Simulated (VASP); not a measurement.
# Si18N24O (a cell with a defect) in VASP: settings compared, part 2 of 2

VASP 6.6.1. Earlier steps stand in the parts before.

### Step 3. Single point, HSE06

The input, POSCAR:

```
Si18N24O
1.0
    7.6633883300      0.0000000000      0.0000000000
   -3.8316941700      6.6366889800      0.0000000000
    0.0000000000      0.0000000000      8.7784169900
Si N O
18 24 1
Direct
    0.2266463500      0.8255468300      0.2549843000
    0.4071106200      0.2345745400      0.0839885600
    0.8272798300      0.5952863800      0.0757122500
    0.1733667200      0.4076263800      0.2498278000
    0.5931467300      0.7663843000      0.2506746400
    0.7675618600      0.1741821700      0.0826903500
    0.1948560100      0.8382754300      0.5949373500
    0.3961294100      0.2301873800      0.4184821200
    0.8173442400      0.5795069600      0.4118709900
    0.1701250200      0.4195629400      0.5840025900
    0.5834880000      0.7712072700      0.5848084100
    0.7663717000      0.1726467900      0.4164096200
    0.2414547000      0.8367278900      0.9180525500
    0.4196390700      0.2458550700      0.7511653700
    0.8529354900      0.6441189200      0.7331039900
    0.1736192600      0.4080330300      0.9161027600
    0.5912299800      0.7700150200      0.9153315400
    0.7623023000      0.1843920700      0.7497274700
    0.3322347500      0.6687244000      0.2522011200
    0.6669913600      0.3340144700      0.0810308300
    0.9641922200      0.6647068900      0.2449859600
    0.3016255800      0.9737471500      0.0896436500
    0.6692060900      0.7003293700      0.0821047900
    0.3313352200      0.3056991400      0.2486601800
    0.0297981300      0.3317076200      0.0837534700
    0.7001288200      0.0279311200      0.2488089200
    0.3267395400      0.6790149100      0.5844356800
    0.6531277100      0.3209478100      0.4067133500
    0.9636064600      0.6011266600      0.5631498300
    0.2816591700      0.9699976700      0.4186019800
    0.6689618500      0.6990614200      0.4181367300
    0.3310992900      0.3095021600      0.5845027200
    0.0295550700      0.3210775100      0.4129007800
    0.7016663100      0.0349758600      0.5830849400
    0.3321169800      0.6687420800      0.9237440300
    0.6784267900      0.3569239200      0.7517365100
    0.9768639800      0.6792363900      0.9151329500
    0.3501284900      0.9888637300      0.7594638600
    0.6467379700      0.6888935000      0.7499303300
    0.3293014500      0.3020928700      0.9190219900
    0.0294374400      0.3310718800      0.7524637300
    0.7055290500      0.0330155400      0.9170606400
    0.0157915200     -0.1068634900      0.6724889700
```

The input, INCAR.step1:

```
PREC = Accurate ; ENCUT = 520
EDIFF = 1E-5 ; ISMEAR = -1
SIGMA = 0.01 ; LREAL = Auto
LASPH = T ; NELM = 120
ALGO = Normal ; ISIF = 2
LWAVE = T ; LCHARG = F
GGA = PE ; NELECT = 200.0
NBANDS = 126 ; GGA_COMPAT = F
ISYM = -1
```

The input, INCAR.step2:

```
PREC = Accurate ; ENCUT = 520
EDIFF = 1E-6 ; ISMEAR = -1
SIGMA = 0.01 ; LREAL = Auto
LASPH = T ; NELM = 120
ALGO = Normal ; ISIF = 2
LWAVE = F ; LCHARG = F
GGA = PE ; LHFCALC = T
HFSCREEN = 0.2079 ; PRECFOCK = Fast
ISTART = 1 ; NELECT = 200.0
NBANDS = 126 ; GGA_COMPAT = F
ISYM = -1
```

The input, KPOINTS:

```
explicit points
1
Reciprocal
  0.25000000   0.25000000   0.25000000 1
```

Potentials or basis: VASP PAW PBE potentials, release 64 (Si, N, O).

Run with:

```console
$ cat potpaw_PBE.64/Si/POTCAR potpaw_PBE.64/N/POTCAR potpaw_PBE.64/O/POTCAR > POTCAR
$ cp INCAR.step1 INCAR
$ mpirun -np 1 vasp_std > vasp.out
$ cp INCAR.step2 INCAR
$ mpirun -np 1 vasp_std > vasp.out
```

OUTCAR:

```text
PREC = Accurate
   ENCUT = 520
   EDIFF = 1E-6
   ISMEAR = -1
   LREAL = Auto
   LASPH = T
   NELM = 120
   ISIF = 2
   GGA = PE
   LHFCALC = T
   HFSCREEN = 0.2079
   PRECFOCK = Fast
   ISTART = 1
   NELECT = 200.0
   ISYM = -1

 ion  position               nearest neighbor table
   1  0.227  0.826  0.255-  30 1.73  19 1.75  22 1.75  21 1.76  13 2.96   7 3.00   4 3.02   8 3.06
                             5 3.06   9 3.06   3 3.09   2 3.11
   2  0.407  0.235  0.084-  40 1.74  20 1.74  22 1.74  24 1.74  14 2.92   8 2.94   3 3.02   6 3.02
                            13 3.03   4 3.08  16 3.09   1 3.11
   3  0.827  0.595  0.076-  37 1.73  21 1.74  20 1.75  23 1.76   9 2.95   2 3.02   6 3.02  15 3.02
                            17 3.08  13 3.09   1 3.09   5 3.11
   4  0.173  0.408  0.250-  33 1.72  24 1.74  25 1.74  19 1.75  16 2.93  10 2.94   5 3.01   1 3.02
                             8 3.05   6 3.08   2 3.08  12 3.08
   5  0.593  0.766  0.251-  26 1.75  19 1.75  31 1.75  23 1.76  11 2.93  17 2.94   4 3.01   1 3.06
                            12 3.07   9 3.08   6 3.09   3 3.11
   6  0.768  0.174  0.083-  42 1.73  20 1.74  25 1.75  26 1.75  18 2.92  12 2.93   2 3.02   3 3.02
                            17 3.06  16 3.08   4 3.08   5 3.09
   7  0.195  0.838  0.595-  43 1.76  30 1.78  29 1.82  38 1.86  27 1.94  15 2.58  13 2.86   1 3.00
                             9 3.02   8 3.03  14 3.04  10 3.12
   8  0.396  0.230  0.418-  30 1.73  28 1.73  32 1.74  24 1.76  14 2.92   2 2.94   9 2.99   7 3.03
                             4 3.05   1 3.06  12 3.08  10 3.12
   9  0.817  0.580  0.412-  29 1.69  28 1.74  21 1.76  31 1.78  15 2.85  12 2.94   3 2.95   8 2.99
[... 41 lines left out ...]
  41  0.029  0.331  0.752-  16 1.73  10 1.75  18 1.78
  42  0.706  0.033  0.917-   6 1.73  17 1.75  18 1.79
  43  0.016  0.893  0.672-   7 1.76  15 1.76

IMPORTANT INFORMATION: All symmetrisations will be switched off!
NOSYMM: (Re-)initialisation of all symmetry stuff for point group C_1.

----------------------------------------------------------------------------------------

                                     Primitive cell

  volume of cell :     446.4661
[... 164 lines left out ...]
   ENCUTFOCK=  -1.0 apply spherical cutoff to Coloumb kernel
   IVDW    =     0    specifies the selected vdW correction
   LEPSILON=     F    determine dielectric tensor
   LRPA    =     F    only Hartree local field effects (RPA)
 non-spin polarized calculation
  energy-cutoff  :      520.00
  volume of cell :      446.47
 maximum number of plane-waves:     12026
 NGX is ok and might be reduce to    56
  NGX = 30; NGY = 30; NGZ = 36

 number of electron     199.9999999 magnetization

 Free energy of the ion-electron system (eV)
  ---------------------------------------------------
  ext. energy  EPLUGINS =         0.00000000
  ---------------------------------------------------
  free energy    TOTEN  =      -401.49048285 eV

  energy without entropy =     -401.49048285  energy(sigma->0) =     -401.49048285

 E-fermi :   6.5227     XC(G=0):  -9.0007

 val. band max:        6.2207237436   @ k =   0.2500   0.2500   0.2500
 cond. band min:      11.8001985853   @ k =   0.2500   0.2500   0.2500
 fundamental gap:      5.5794748417
 Fermi energy:         6.5226718413

 k-point     1 :       0.2500    0.2500    0.2500
  band No.  band energies     occupation
      1     -14.1441      2.00000
      2     -13.4887      2.00000
      3     -13.0532      2.00000
      4     -12.8300      2.00000
      5     -12.6942      2.00000
      6     -12.3511      2.00000
[... 104 lines left out ...]
    111      13.0165      0.00000
    112      13.1395      0.00000
 [bands above 112 left out]

------------------------ aborting loop because EDIFF is reached ----------------------------------------

  FORCE on cell =-STRESS in cart. coord.  units (eV):
  Direction    XX          YY          ZZ          XY          YZ          ZX
  --------------------------------------------------------------------------------------
  -------------------------------------------------------------------------------------
  Total        0.4915037      1.2526906      1.5534363      6.1430081      3.5888476      3.1288610
  in kB        1.7637980      4.4953746      5.5746234     22.0446478     12.8788504     11.2281536
  external PRESSURE =       3.9445987 kB  Pullay stress =       0.0000000 kB

 VOLUME and BASIS-vectors are now :
 -----------------------------------------------------------------------------
  energy-cutoff  :      520.00
  volume of cell :      446.47
      direct lattice vectors                 reciprocal lattice vectors
     7.663388330  0.000000000  0.000000000     0.130490582  0.075338772  0.000000000
    -3.831694170  6.636688980  0.000000000     0.000000000  0.150677545  0.000000000
     0.000000000  0.000000000  8.778416990     0.000000000  0.000000000  0.113915755

 POSITION                                       TOTAL-FORCE (eV/Angst)
 -----------------------------------------------------------------------------------
     -1.42636      5.47890      2.23836        -0.024767     -0.039154      0.013810
      2.22103      1.55680      0.73729         0.024958     -0.020191     -0.001821
      4.05881      3.95073      0.66463        -0.024325     -0.001498     -0.004146
     -0.23332      2.70529      2.19309         0.028604     -0.007499      0.016906
      1.60896      5.08625      2.20053        -0.033896      0.040364     -0.001878
      5.21471      1.15599      0.72589         0.021895      0.044037     -0.016405
[... 35 lines left out ...]
      5.28024      0.21911      8.05034        -0.062523      0.040333      0.039350
     -3.30121      5.92747      5.90339         0.323930     -0.453920     -0.049009
 -----------------------------------------------------------------------------------
    total drift:                               -0.006623     -0.001260     -0.004638

  FREE ENERGIE OF THE ION-ELECTRON SYSTEM (eV)
  ---------------------------------------------------
  free  energy   TOTEN  =      -401.4904828516 eV

  energy  without entropy=     -401.4904828516  energy(sigma->0) =     -401.49048285
```

Wall time 5.9 min (1 thread of AMD EPYC 9R45 (Zen 5), shared host); peak memory 0.7 GiB.

Results:

- Free energy: -401.4905 eV
- Largest force: 0.560 eV/Å

Forces in eV/Å, atoms in the order of the input:
```
Si  -0.025 -0.039  0.014
Si   0.025 -0.020 -0.002
Si  -0.024 -0.001 -0.004
Si   0.029 -0.007  0.017
Si  -0.034  0.040 -0.002
Si   0.022  0.044 -0.016
Si  -0.119 -0.001 -0.006
Si   0.050 -0.026 -0.008
Si   0.063 -0.072  0.049
Si   0.030 -0.021  0.025
Si  -0.037  0.032  0.061
Si   0.018  0.031  0.020
Si   0.030 -0.047  0.003
Si   0.063 -0.019  0.017
Si  -0.001  0.083 -0.023
Si   0.023  0.003 -0.017
Si  -0.031 -0.007 -0.032
Si   0.089  0.060 -0.019
N    0.006 -0.012 -0.007
N   -0.004 -0.010  0.005
N   -0.035 -0.007 -0.008
N    0.000 -0.019 -0.016
N   -0.038  0.021  0.008
N    0.021 -0.035 -0.001
N    0.036  0.012  0.013
N   -0.009  0.037 -0.006
N    0.091 -0.096  0.001
N    0.001  0.023  0.028
N   -0.274  0.346  0.052
N   -0.016 -0.015 -0.010
N   -0.048  0.010 -0.043
N    0.086 -0.052 -0.025
N   -0.021  0.083 -0.017
N   -0.041  0.054 -0.031
N    0.026  0.014 -0.026
N   -0.045 -0.170 -0.016
N   -0.017  0.053  0.001
N   -0.258 -0.078  0.033
N    0.020  0.158 -0.033
N    0.047 -0.007  0.024
N    0.040  0.071  0.007
N   -0.063  0.040  0.039
O    0.324 -0.454 -0.049
```

Caveat: the cell carries a net charge on a neutralising background, which shifts energy and pressure; the cell is charged against a uniform background, so pressure and absolute levels hang on convention; the PAW data sets were made with another functional, which shifts forces and pressure a little.
